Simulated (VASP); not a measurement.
Here is a VASP 6.6.1 calculation.

POSCAR

```
MgS
1.0
    3.4830715511      0.0000000000      0.0000000000
    0.0000000000      3.4830715511      0.0000000000
    0.0000000000      0.0000000000     31.3600000000
Mg S
2 2
Direct
    0.0000000000      0.0000000000      0.2191053273
    0.0000000000      0.0000000000      0.3548742645
    0.5000000000      0.5000000000      0.2194316731
    0.5000000000      0.5000000000      0.3545479187
```

File INCAR.step1:

```
ALGO     = Normal         # electronic algorithm
DIPOL    = 0.5 0.5 0.287
EDIFF    = 1E-7           # SCF threshold, eV
ENCUT    = 520            # plane-wave cutoff, eV
GGA      = PE             # functional
IDIPOL   = 3            
ISIF     = 2              # what is computed and relaxed
ISMEAR   = 0              # smearing method
IVDW     = 12             # dispersion correction
LASPH    = True           # aspherical terms in the spheres
LCHARG   = True           # write CHGCAR
LDIPOL   = True         
LREAL    = False          # projectors in reciprocal space
LWAVE    = False          # write WAVECAR
NBANDS   = 16             # bands
NELM     = 100            # most SCF steps
PREC     = Accurate       # precision mode
SIGMA    = 0.02           # smearing width, eV
```

The input KPOINTS.step1:

```
k-points
0
Gamma
  8 8 1
```

The input INCAR.step2:

```
ALGO     = Normal         # electronic algorithm
DIPOL    = 0.5 0.5 0.287
EDIFF    = 1E-7           # SCF threshold, eV
ENCUT    = 520            # plane-wave cutoff, eV
GGA      = PE             # functional
ICHARG   = 11             # starting density
IDIPOL   = 3            
ISIF     = 2              # what is computed and relaxed
ISMEAR   = -5             # smearing method
IVDW     = 12             # dispersion correction
LASPH    = True           # aspherical terms in the spheres
LCHARG   = False          # write CHGCAR
LDIPOL   = True         
LORBIT   = 11             # projections on sites
LREAL    = False          # projectors in reciprocal space
LWAVE    = False          # write WAVECAR
NEDOS    = 2001           # points of the DOS
NELM     = 100            # most SCF steps
PREC     = Accurate       # precision mode
SIGMA    = 0.02           # smearing width, eV
```

Contents of KPOINTS.step2:

```
k-points
0
Gamma
  12 12 1
```

Potentials or basis: VASP PAW PBE potentials, release 64 (Mg, S).

Command:

```bash
$ cat potpaw_PBE.64/Mg/POTCAR potpaw_PBE.64/S/POTCAR > POTCAR
$ cp INCAR.step1 INCAR
$ cp KPOINTS.step1 KPOINTS
$ mpirun -np 1 vasp_std > vasp.out
$ cp INCAR.step2 INCAR
$ cp KPOINTS.step2 KPOINTS
$ mpirun -np 1 vasp_std > vasp.out
```

(1) Estimate the dispersion energy per atom.

## Answers

(1) -0.180 eV.

Timing: the VASP run behind this (4 atoms in its input) needed 8.6 min of wall time on one MPI rank of Intel Xeon 8259CL. The host was shared, so the time is rough.
